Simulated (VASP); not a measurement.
A run of VASP 6.6.1 is set up as follows.

The input INCAR:

```
SYSTEM = ScSi2
ALGO = Normal
EDIFF = 1E-6
ENCUT = 500
GGA = PE
GGA_COMPAT = .False.
ISIF = 2
ISMEAR = 0
LASPH = .True.
LCHARG = .False.
LREAL = .False.
LWAVE = .False.
NBANDS = 16
NELM = 120
PREC = Accurate
SIGMA = 0.1
```

File KPOINTS:

```
k-points
0
Gamma
  12 12 14
  0 0 0
```

Contents of POSCAR:

```
ScSi2
1.0
    4.0385282415      0.0000000000      0.0000000000
   -2.0192641207      3.4974680510      0.0000000000
    0.0000000000      0.0000000000      3.6030296988
Sc Si
1 2
Direct
    0.0000000000      0.0000000000      0.0000000000
    0.3333333333      0.6666666667      0.5000000000
    0.6666666667      0.3333333333      0.5000000000
```

Potentials or basis: VASP PAW PBE potentials, release 64 (Sc_sv, Si).

Launch:

```sh
$ cat potpaw_PBE.64/Sc_sv/POTCAR potpaw_PBE.64/Si/POTCAR > POTCAR
$ mpirun -np 1 vasp_std > vasp.out
```

Question: What does it give for the pressure?

Answer: 0.0 GPa.

Question: Estimate the band gap on the k mesh.

Answer: Zero (an odd number of electrons rules out a gap without spin polarisation).

Stress tensor (GPa, compression positive):
```
-0.03  0.00  0.00
 0.00 -0.03  0.00
 0.00  0.00  0.12
```

Caveat: an odd number of electrons without spin polarisation forces a metal; a magnetic or distorted state may lie lower.

Time and hardware: the PBE single point behind this (3 atoms in its input) took 3.2 min on one MPI rank of Intel Xeon 8259CL. The host was shared, so the time is rough.
